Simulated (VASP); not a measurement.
**Sc3WS2 (an interface model): single point with PBEsol+D4**

The system is Sc3WS2 (an interface model).

```
Sc S W
1.0
     3.13074    0.00000    0.00000
    -1.56537    2.71130    0.00000
     0.00000    0.00000   25.10268
Sc S W
3 2 1
Direct
  0.33333 0.66667 0.27885
  0.66667 0.33333 0.38025
  0.33333 0.66667 0.48319
  0.33333 0.66667 0.58671
  0.33333 0.66667 0.71311
  0.66667 0.33333 0.65066
```

* Program: VASP 6.6.1
* Task: single point
* Functional: PBEsol
* Dispersion: D4
* Potentials or basis: VASP PAW PBE potentials, release 64 (Sc_sv, S, W_sv)
* Cutoff: 400 eV
* k mesh: 8 × 8 × 1
* Occupations: methfessel-paxton, width 0.1 eV
* Spin: no spin polarisation
* Dipole correction: yes
* Further INCAR settings: ALGO = Normal; EDIFF = 1e-06; NBANDS = 38; NELMDL = -8

| Item | Value |
| --- | --- |
| Largest force | 0.025 eV/Å |
| Band gap on the k mesh | zero (an odd number of electrons rules out a gap without spin polarisation) |
| Dispersion energy per atom | -0.184 eV |

Forces in eV/Å, atoms in the order of the input:
```
Sc   0.000  0.000 -0.004
Sc   0.000  0.000 -0.002
Sc   0.000  0.000 -0.017
S    0.000  0.000 -0.004
S    0.000  0.000  0.025
W    0.000  0.000  0.003
```

Levels at points of the mesh, in eV from the Fermi level:
```csv
k point,band 26,band 27,band 28,band 29,band 30,band 31,band 32,band 33
"(0.00, 0.00, 0.00)",-2.87,-2.24,-1.71,0.03,0.65,1.31,1.31,1.35
"(0.50, 0.00, 0.00)",-1.52,-1.42,-1.18,-0.53,-0.23,0.44,0.71,1.44
```

Wall time 6.6 min on 1 thread of Intel(R) Xeon(R) Processor (Emerald Rapids), with other jobs on the host, peak memory 0.27 GiB.

Caveat: the PAW data sets were made with another functional, which shifts forces and pressure a little; spin-orbit coupling is left out, which moves the levels of the heavy elements.
